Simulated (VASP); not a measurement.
In2SiH2:

```xyz
5
Lattice="3.7611 0.0000 0.0000 0.0534 3.7730 0.0000 1.2123 1.1591 5.0082" Properties=species:S:1:pos:R:3 pbc="T T T"
In    3.4964    3.4369    1.4395
In    1.5304    1.4952    3.5687
Si    1.9072    1.8865    0.0000
H     1.5616    1.5237    0.9724
H     3.4652    3.4084    4.0358
```

The cell was generated, and may not be a known phase.

```yaml
Program: VASP 6.6.1
Task: relaxation of cell and atoms
Functional: PBE
Potentials_or_basis: VASP PAW PBE potentials, release 64 (In_d, Si, H)
Cutoff: 500 eV
k_mesh: 3 × 3 × 3
Occupations: gaussian, width 0.15 eV
Spin: no spin polarisation
```

At the start: pressure 38.1 GPa; volume 14.21 Å³/atom.

**Question.** How do energy, volume and symmetry change on relaxing?

**Answer.** Over 27 steps the energy falls by 1284.6 meV/atom and the volume is 17.19 Å³/atom (+21.0 %); space group C2/m (No. 12, to 0.1 Å) before, P-1 (No. 2, to 0.1 Å).

The path:
| step | energy change (eV) | largest force (eV/Å) | pressure (GPa) | volume (Å³) |
| --- | --- | --- | --- | --- |
| 1 | 0.0000 | 17.0616 | 38.14 | 71.07 |
| 2 | -4.6863 | 0.3730 | -6.20 | 108.51 |
| 3 | -4.7297 | 0.3071 | -6.00 | 107.04 |
| 4 | -4.7792 | 0.2780 | -5.78 | 105.55 |
| 5 | -5.7368 | 0.5600 | -2.28 | 87.74 |
| 6 | -5.9061 | 0.6675 | 3.97 | 79.27 |
| 7 | -5.9571 | 0.3861 | 0.19 | 83.09 |
| 8 | -5.9745 | 0.4080 | 1.16 | 81.91 |
| 9 | -5.9749 | 0.4131 | 1.39 | 81.65 |
| 10 | -6.0841 | 0.1510 | -0.12 | 83.18 |
| 11 | -6.1605 | 0.2632 | -2.00 | 86.41 |
| 12 | -6.1633 | 0.2241 | -1.82 | 85.91 |
| 13 | -6.2246 | 0.3052 | -1.02 | 84.27 |
| 14 | -6.2272 | 0.3259 | -0.77 | 83.90 |
| 15 | -6.2642 | 0.2770 | -0.23 | 82.60 |
| 16 | -6.2850 | 0.1834 | 0.74 | 80.83 |
| 17 | -6.3079 | 0.1814 | 0.59 | 81.57 |
| 18 | -6.3474 | 0.1844 | -0.06 | 83.68 |
| 19 | -6.2447 | 0.4446 | -0.37 | 87.48 |
| 20 | -6.3546 | 0.2043 | -0.34 | 84.39 |
| 21 | -6.3744 | 0.1980 | 0.06 | 84.37 |
| 22 | -6.3759 | 0.2084 | 0.23 | 84.35 |
| 23 | -6.3902 | 0.1953 | 0.02 | 84.85 |
| 24 | -6.3957 | 0.1868 | -0.17 | 85.33 |
| 25 | -6.4072 | 0.1235 | 0.10 | 85.26 |
| 26 | -6.4141 | 0.1095 | 0.54 | 85.14 |
| 27 | -6.4229 | 0.0792 | 0.13 | 85.96 |

Final structure:
```
CELL_PARAMETERS angstrom
4.11538 0.54580 -0.25428
0.62674 4.10859 -0.16367
1.14576 1.23182 5.08440
ATOMIC_POSITIONS crystal
In 0.81525 0.80756 0.26424
In 0.18475 0.19244 0.73576
Si 0.50000 0.50000 0.00000
H 0.30412 0.31121 0.26711
H 0.69588 0.68879 0.73289
```

Caveat: the k points lie up to 0.53 Å⁻¹ apart in the final cell, too coarse for converged energies and pressures of a metal; the volume moved by over 15 % at a fixed basis, so the end points are rough; the relaxation stopped at a loose force limit of 0.08 eV/Å, so its end isn't a converged minimum.

Run time: the PBE cell relaxation behind this (5 atoms in its input) took 5.7 min on one MPI rank of Intel Xeon 8481C. Command: `mpirun -np 1 vasp_std > vasp.out`. The host was shared with other jobs.
